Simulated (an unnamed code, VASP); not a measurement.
ReP: VASP beside the unnamed code

The input POSCAR:

```
ReP
1.0
    0.0000000000      2.4567972647      2.4567972647
    2.4567972647      0.0000000000      2.4567972647
    2.4567972647      2.4567972647      0.0000000000
Re P
1 1
Direct
    0.5000000000      0.5000000000      0.5000000000
    0.0000000000      0.0000000000      0.0000000000
```

The input INCAR.step1:

```
PREC     = Accurate       # precision mode
ENCUT    = 660            # plane-wave cutoff, eV
ISMEAR   = 0              # smearing method
SIGMA    = 0.05           # smearing width, eV
LREAL    = False          # projectors in reciprocal space
LASPH    = True           # aspherical terms in the spheres
NELM     = 120            # most SCF steps
NBANDS   = 13             # bands
GGA      = PE             # functional
ALGO     = Normal         # electronic algorithm
EDIFF    = 1E-5           # SCF threshold, eV
LWAVE    = True           # write WAVECAR
LCHARG   = False          # write CHGCAR
GGA_COMPAT= False
```

INCAR.step2

```
PREC     = Accurate       # precision mode
ENCUT    = 660            # plane-wave cutoff, eV
EDIFF    = 1E-6           # SCF threshold, eV
ISMEAR   = 0              # smearing method
SIGMA    = 0.05           # smearing width, eV
LREAL    = False          # projectors in reciprocal space
LASPH    = True           # aspherical terms in the spheres
NELM     = 120            # most SCF steps
ALGO     = Normal         # electronic algorithm
ISIF     = 2              # what is computed and relaxed
LWAVE    = False          # write WAVECAR
LCHARG   = False          # write CHGCAR
METAGGA  = R2SCAN         # meta-GGA
LMIXTAU  = True         
NBANDS   = 13             # bands
ISTART   = 1            
GGA_COMPAT= False
```

Contents of KPOINTS:

```
Automatic mesh
0
Gamma
  12 12 12
```

Input for the unnamed code:

```yaml
crystal:
  lattice:
    - [0.0, 2.4567972647, 2.4567972647]
    - [2.4567972647, 0.0, 2.4567972647]
    - [2.4567972647, 2.4567972647, 0.0]
  atoms:
    - { symbol: Re, position: [0.5, 0.5, 0.5] }
    - { symbol: P, position: [0.0, 0.0, 0.0] }
basis:
  ecutwfc: 500
  ecutrho_ratio: 4
kpoints:
  mp_grid: { grid: [12, 12, 12] }
hamiltonian:
  xc: r2scan
scf:
  occupations: { method: gaussian, width: 0.05 }
output:
  forces: true
  stress: true
  eigenvalues: true
```

Alike in both runs: task single point; functional r2SCAN; k mesh 12 × 12 × 12; occupations gaussian, width 0.05 eV; no spin polarisation.

```csv
,VASP,unnamed code
version,VASP 6.6.1,unnamed code
potentials or method,"VASP PAW PBE potentials, release 64 (Re, P)","scalar-relativistic, plane waves, PAW"
plane-wave cutoff (eV),660,500
valence electrons in the cell,12,20
```

```tsv
	VASP	unnamed code	unnamed code less VASP
gap on the k mesh at the Fermi level (eV)	none	none	-
pressure (GPa)	-1.9	-3.0	-1.04
```

VASP's potentials were made for PBE, not for r2SCAN. A gap of «none» marks a metal or a gap that the smearing closes. VASP's potentials hold 12 valence electrons a cell and the unnamed code's 20, so a difference there can come from the potentials and not from the codes.

Spin-orbit coupling is off throughout.

How long it took:

- unnamed code: 2.6 s of wall time on 2 threads of an Arm Neoverse V1, started by `dft run input.yaml --threads 2 --pin off --max-ram 2662MiB --backend cpu --events-out ev --progress --plain --runs-dir out`.

Each time is that of a single run on a host shared with other jobs, which can slow it. A time includes anything else that the run computed. The unnamed code was a development build.
